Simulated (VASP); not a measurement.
# Au (R-3m) in VASP: a series of runs, part 2 of 2

VASP 6.6.1. The steps go on from the part before.

## 3. Single point, PBEsol

INCAR

```
SYSTEM = Au
PREC     = Accurate       ! precision mode
ENCUT    = 500            ! plane-wave cutoff, eV
EDIFF    = 1E-6           ! SCF threshold, eV
ISMEAR   = 0              ! smearing method
SIGMA    = 0.1            ! smearing width, eV
LREAL    = .False.        ! projectors in reciprocal space
LASPH    = .True.         ! aspherical terms in the spheres
NELM     = 120            ! most SCF steps
ALGO     = Normal         ! electronic algorithm
ISIF     = 2              ! what is computed and relaxed
LWAVE    = .False.        ! write WAVECAR
LCHARG   = .True.         ! write CHGCAR
GGA      = PS             ! functional
LELF     = .True.         ! ELF
LVHAR    = .True.       
NBANDS   = 18             ! bands
GGA_COMPAT= .False.
```

KPOINTS

```
regular mesh
0
Gamma
  6 6 6
  0 0 0
```

POSCAR

```
Au
1.0
    1.4950563939      0.8631712115      4.4229999444
   -1.4950563939      0.8631712115      4.4229999444
    0.0000000000     -1.7263424229      4.4229999444
Au
2
Direct
    0.2499995868      0.2499995868      0.2499995868
    0.7500004132      0.7500004132      0.7500004132
```

Potentials or basis: VASP PAW PBE potentials, release 64 (Au).

Launch:

```
$ cat potpaw_PBE.64/Au/POTCAR > POTCAR
$ mpirun -np 1 vasp_std > vasp.out
```

OUTCAR:

```text
SYSTEM = Au
   PREC = Accurate
   ENCUT = 500
   EDIFF = 1E-6
   ISMEAR = 0
   LREAL = .False.
   LASPH = .True.
   NELM = 120
   ISIF = 2
   GGA = PS

 ion  position               nearest neighbor table
   1  0.250  0.250  0.250-   2 2.81   2 2.81   2 2.81   2 2.81   2 2.81   2 2.81
   2  0.750  0.750  0.750-   1 2.81   1 2.81   1 2.81   1 2.81   1 2.81   1 2.81

  LATTYP: Found a trigonal (rhomboedric) cell.
 ALAT       =     4.7479665826
 COS(alpha) =     0.8016967473

  Lattice vectors:

 A1 = (   1.4950563939,   0.8631712115,   4.4229999444)
 A2 = (  -1.4950563939,   0.8631712115,   4.4229999444)
 A3 = (   0.0000000000,  -1.7263424229,   4.4229999444)

Analysis of symmetry for initial positions (statically):
=====================================================================
 Subroutine PRICEL returns following result:

  LATTYP: Found a trigonal (rhomboedric) cell.
 ALAT       =     2.8055198784
 COS(alpha) =     0.4320390924

  Lattice vectors:

 A1 = (   0.0000000000,  -1.7263424229,  -2.2114890067)
 A2 = (  -1.4950563939,   0.8631712114,  -2.2114890067)
 A3 = (   1.4950563939,   0.8631712115,  -2.2115109377)

   2 primitive cells build up your supercell.

 Routine SETGRP: Setting up the symmetry group for a
 trigonal (rhombohedral) supercell.

 Subroutine GETGRP returns: Found 12 space group operations
 (whereof 12 operations were pure point group operations)
 out of a pool of 12 trial point group operations.

The static configuration has the point symmetry D_3d.

Analysis of symmetry for dynamics (positions and initial velocities):
=====================================================================
 Subroutine PRICEL returns following result:

  LATTYP: Found a trigonal (rhomboedric) cell.
 ALAT       =     2.8055198784
 COS(alpha) =     0.4320390924

  Lattice vectors:

 A1 = (   0.0000000000,  -1.7263424229,  -2.2114890067)
 A2 = (  -1.4950563939,   0.8631712114,  -2.2114890067)
 A3 = (   1.4950563939,   0.8631712115,  -2.2115109377)

   2 primitive cells build up your supercell.

 Routine SETGRP: Setting up the symmetry group for a
 trigonal (rhombohedral) supercell.

 Subroutine GETGRP returns: Found 12 space group operations
 (whereof 12 operations were pure point group operations)
 out of a pool of 12 trial point group operations.

The dynamic configuration has the point symmetry D_3d.

 Subroutine INISYM returns: Found 12 space group operations
 (whereof 12 operations are pure point group operations),
 and found     2 'primitive' translations

----------------------------------------------------------------------------------------

                                     Primitive cell

  volume of cell :      17.1235

  direct lattice vectors                    reciprocal lattice vectors
     0.000000000 -1.726342423 -2.211489007    -0.000001106 -0.386173542 -0.150727510
    -1.495056394  0.863171211 -2.211489007    -0.334436651  0.193085814 -0.150727510
     1.495056394  0.863171211 -2.211510938     0.334434440  0.193085814 -0.150727510

  length of vectors
     2.805519878  2.805519878  2.805537166     0.414546484  0.414546484  0.414544700

  position of ions in fractional coordinates (direct lattice)
     0.500000000  0.500000000  0.500000000

  ion indices of the primitive-cell ions
   primitive index   ion index
                 1           1

----------------------------------------------------------------------------------------

 KPOINTS: regular mesh

Automatic generation of k-mesh.
 Grid dimensions read from file:
 generate k-points for:    6    6    6

 Generating k-lattice:

  Cartesian coordinates                     Fractional coordinates (reciprocal lattice)
     0.055739258  0.032181075  0.012560605     0.166666667 -0.000000000 -0.000000000
    -0.055739258  0.032181075  0.012560605    -0.000000000  0.166666667 -0.000000000
     0.000000000 -0.064362151  0.012560605     0.000000000  0.000000000  0.166666667

  Length of vectors
     0.065576331  0.065576331  0.065576331

  Shift w.r.t. Gamma in fractional coordinates (k-lattice)
     0.000000000  0.000000000  0.000000000

 Subroutine IBZKPT returns following result:
 ===========================================

 Found     32 irreducible k-points:

 Following reciprocal coordinates:
            Coordinates               Weight
  0.000000  0.000000  0.000000      1.000000
  0.166667  0.000000 -0.000000      6.000000
  0.333333  0.000000 -0.000000      6.000000
  0.500000  0.000000  0.000000      3.000000
  0.166667  0.166667  0.000000      6.000000
  0.333333  0.166667 -0.000000     12.000000
[... 16 lines left out ...]
  0.500000  0.500000  0.166667      6.000000
 -0.333333  0.500000  0.166667     12.000000
 [... further k-points ...]
   k-points           NKPTS =     32   k-points in BZ     NKDIM =     32   number of bands    NBANDS=     18
   number of dos      NEDOS =    301   number of ions     NIONS =      2
   total plane-waves  NPLWV =  46656
   dimension x,y,z NGX =    36 NGY =   36 NGZ =   36
   dimension x,y,z NGXF=    72 NGYF=   72 NGZF=   72
   ions per type =               2
   NGX,Y,Z   is equivalent  to a cutoff of  12.61, 12.61, 12.61 a.u.
   NGXF,Y,Z  is equivalent  to a cutoff of  25.21, 25.21, 25.21 a.u.
 SYSTEM =  Au
   PREC   = accura    normal or accurate (medium, high low for compatibility)
   ISTART =      0    job   : 0-new  1-cont  2-samecut
   ICHARG =      2    charge: 1-file 2-atom 10-const
   ISPIN  =      1    spin polarized calculation?
   LNONCOLLINEAR =      F non collinear calculations
   LSORBIT =      F    spin-orbit coupling
   LASPH  =      T    aspherical Exc in radial PAW
   ENCUT  =  500.0 eV  36.75 Ry    6.06 a.u.   8.66  8.66  8.66*2*pi/ulx,y,z
   NELM   =    120;   NELMIN=  2; NELMDL= -5     # of ELM steps
   EDIFF  = 0.1E-05   stopping-criterion for ELM
   LREAL  =      F    real-space projection
   EDIFFG = 0.1E-04   stopping-criterion for IOM
   NSW    =      0    number of steps for IOM
   IBRION =     -1    ionic relax: 0-MD 1-quasi-New 2-CG
   NFREE  =      0    steps in history (QN), initial steepest desc. (CG)
   ISIF   =      2    stress and relaxation
   ISYM   =      2    0-nonsym 1-usesym 2-fastsym
   POTIM  = 0.5000    time-step for ionic-motion
   TEBEG  =    0.0;   TEEND  =   0.0 temperature during run
   PSTRESS=    0.0 pullay stress
   NELECT =      22.0000    total number of electrons
   NUPDOWN=      -1.0000    fix difference up-down
   EMIN   =  10.00;   EMAX   =-10.00  energy-range for DOS
   EFERMI =   0.00;   METHOD = LEGACY
   ISMEAR =     0;   SIGMA  =   0.10  broadening in eV -4-tet -1-fermi 0-gaus
   EFERMI_NEDOS =   21; number of points for ismear=-14 and -15
   IALGO  =     38    algorithm
   IMIX   =      4    mixing-type and parameters
     AMIX     =   0.40;   BMIX     =  1.00
     AMIX_MAG =   1.60;   BMIX_MAG =  1.00
  volume/ion in A,a.u.               =      17.12       115.56
  Fermi-wavevector in a.u.,A,eV,Ry     =   1.412564  2.669359 27.148212  1.995337
  Thomas-Fermi vector in A             =   2.534300
   LORBIT       =      0    0 simple, 1 ext, 2 COOP (PROOUT), +10 PAW based schemes
   GGA     = PS    functional components
   LHFCALC =     F    Hartree Fock is set to
   AEXX    =    0.0000 exact exchange contribution
   IVDW    =     0    specifies the selected vdW correction
   LEPSILON=     F    determine dielectric tensor
   LRPA    =     F    only Hartree local field effects (RPA)
 non-spin polarized calculation
 Gauss-broadening in eV      SIGMA  =   0.10
  energy-cutoff  :      500.00
  volume of cell :       34.25
 maximum number of plane-waves:       892
 NGX is ok and might be reduce to    36
   NGX = 17   NGY = 17   NGZ = 17

 number of electron      21.9999999 magnetization

 Free energy of the ion-electron system (eV)
  ---------------------------------------------------
  ext. energy  EPLUGINS =         0.00000000
  ---------------------------------------------------
  free energy    TOTEN  =        -7.78794040 eV

  energy without entropy =       -7.78523229  energy(sigma->0) =       -7.78658634

 E-fermi :   9.1696     XC(G=0): -12.8505

 val. band max:        9.1233809135   @ k =  -0.3333   0.3333   0.1667
 cond. band min:       9.3318961682   @ k =   0.3333   0.1667   0.1667
 fundamental gap:      0.2085152547
 Fermi energy:         9.1695776425

 k-point     1 :       0.0000    0.0000    0.0000
  band No.  band energies     occupation
      1      -0.6799      2.00000
      2       2.0961      2.00000
      3       4.1063      2.00000
      4       4.1063      2.00000
      5       4.3627      2.00000
      6       4.3627      2.00000
[... 481 lines left out ...]
      5       5.0345      2.00000
      6       5.4493      2.00000
[... 10 lines left out ...]
     17      22.5788      0.00000
     18      24.7410      0.00000

 [... further k-points ...]
[... 5 lines left out ...]
  --------------------------------------------------------------------------------------
  -------------------------------------------------------------------------------------
  Total       -0.0126996     -0.0126996      0.0008709      0.0000000      0.0000000     -0.0000000
  in kB       -0.5941233     -0.5941233      0.0407440      0.0000000      0.0000000     -0.0000000
  external PRESSURE =      -0.3825009 kB  Pullay stress =       0.0000000 kB

 VOLUME and BASIS-vectors are now :
 -----------------------------------------------------------------------------
  energy-cutoff  :      500.00
  volume of cell :       34.25
      direct lattice vectors                 reciprocal lattice vectors
     1.495056394  0.863171211  4.422999944     0.334435545  0.193086452  0.075363630
    -1.495056394  0.863171211  4.422999944    -0.334435545  0.193086452  0.075363630
     0.000000000 -1.726342423  4.422999944     0.000000000 -0.386172904  0.075363630

 POSITION                                       TOTAL-FORCE (eV/Angst)
 -----------------------------------------------------------------------------------
      0.00000      0.00000      3.31724         0.000000      0.000000     -0.000000
      0.00000      0.00000      9.95176         0.000000     -0.000000      0.000000
 -----------------------------------------------------------------------------------
    total drift:                               -0.000000      0.000000     -0.000000

  FREE ENERGIE OF THE ION-ELECTRON SYSTEM (eV)
  ---------------------------------------------------
  free  energy   TOTEN  =        -7.7879404025 eV

  energy  without entropy=       -7.7852322868  energy(sigma->0) =       -7.78658634
```

Wall time 29 s (1 thread of Intel Xeon 6975P-C (Granite Rapids), shared host); peak memory 0.2 GiB.

Results:

```yaml
Free_energy: -7.7879 eV
Pressure: 0.0 GPa
Band_gap_on_the_k_mesh: zero (bands 11 and 12 overlap by 5.38 eV)
```

Caveat: the k points lie up to 0.41 Å⁻¹ apart, too coarse for converged energies and pressures of a metal; the PAW data sets were made with another functional, which shifts forces and pressure a little; spin-orbit coupling is left out, which moves the levels of the heavy elements.

## 4. Single point, PBEsol

INCAR

```
ALGO = Normal
EDIFF = 1E-6
ENCUT = 500
GGA = PS
GGA_COMPAT = F
ISIF = 2
ISMEAR = 0
LASPH = T
LCHARG = F
LREAL = F
LWAVE = F
NBANDS = 18
NELM = 120
PREC = Accurate
SIGMA = 0.1
```

KPOINTS

```
k-points
0
Gamma
  6 6 6
```

POSCAR

```
Au
1.0
    1.8074543513      1.0435342563      3.3517073933
   -1.8074543513      1.0435342563      3.3517073933
    0.0000000000     -2.0870685126      3.3517073933
Au
2
Direct
    0.2275400000      0.2275400000      0.2275400000
    0.7724600000      0.7724600000      0.7724600000
```

Launch:

```
$ cat potpaw_PBE.64/Au/POTCAR > POTCAR
$ mpirun -np 1 vasp_std > vasp.out
```

It took 21 s on 1 thread of Intel Xeon 6975P-C (Granite Rapids), shared host; peak memory 0.17 GiB.

Results (log left out):

* Free energy: -6.1213 eV
* Pressure: 22.7 GPa
* Largest force: 5.318 eV/Å
* Band gap on the k mesh: zero (bands 11 and 12 overlap by 1.90 eV)

Forces in eV/Å, atoms in the order of the input:
```
Au   0.000  0.000  5.318
Au   0.000  0.000 -5.318
```

Stress tensor (GPa, compression positive):
```
26.66  0.00  0.00
 0.00 26.66  0.00
 0.00  0.00 14.77
```

Levels at points of the mesh, in eV from the Fermi level:
| k point | band 7 | band 8 | band 9 | band 10 | band 11 | band 12 | band 13 | band 14 | band 15 | band 16 |
| --- | --- | --- | --- | --- | --- | --- | --- | --- | --- | --- |
| (0.00, 0.00, 0.00) | -2.36 | -1.51 | -1.51 | -0.38 | -0.38 | 7.71 | 10.03 | 10.03 | 10.38 | 11.11 |
| (0.50, 0.00, 0.00) | -4.19 | -3.46 | -2.11 | -1.98 | -1.35 | -1.11 | 7.66 | 9.83 | 10.73 | 12.23 |
| (0.50, 0.50, 0.00) | -3.21 | -3.17 | -1.75 | -1.13 | -0.48 | 1.67 | 3.89 | 4.57 | 6.60 | 11.74 |
| (0.50, 0.50, 0.50) | -2.88 | -2.50 | -2.50 | -2.20 | -2.20 | -1.66 | 11.99 | 12.07 | 12.07 | 12.74 |

Caveat: the cell stands under pressure; the PAW data sets were made with another functional, which shifts forces and pressure a little; spin-orbit coupling is left out, which moves the levels of the heavy elements.

## 5. Overview

| cell | k mesh | gap on the mesh (eV) | pressure (GPa) |
| --- | --- | --- | --- |
| a = 2.727 Å, angles 70.5°, 1 atom, atomic positions A | 9 × 9 × 9 | none | 3.0 |
| a = 4.748 Å, angles 36.7°, 2 atoms, atomic positions B | 6 × 6 × 6 | none | 0.0 |
| a = 3.948 Å, angles 54.5°, 2 atoms, atomic positions C | 6 × 6 × 6 | none | 22.7 |

Alike in all rows: task single point; level PBEsol; potentials or basis VASP PAW PBE potentials, release 64 (Au); no spin polarisation; cutoff (eV) 500; smearing gaussian 0.1 eV.

Caveats: some runs use coarse meshes; the PAW data sets were made with another functional, which shifts forces and pressure a little; spin-orbit coupling is left out, which moves the levels of the heavy elements; the cell stands under pressure (at least some runs).

Total energies depend on the potentials used, so only differences within one code and one set of settings carry meaning.
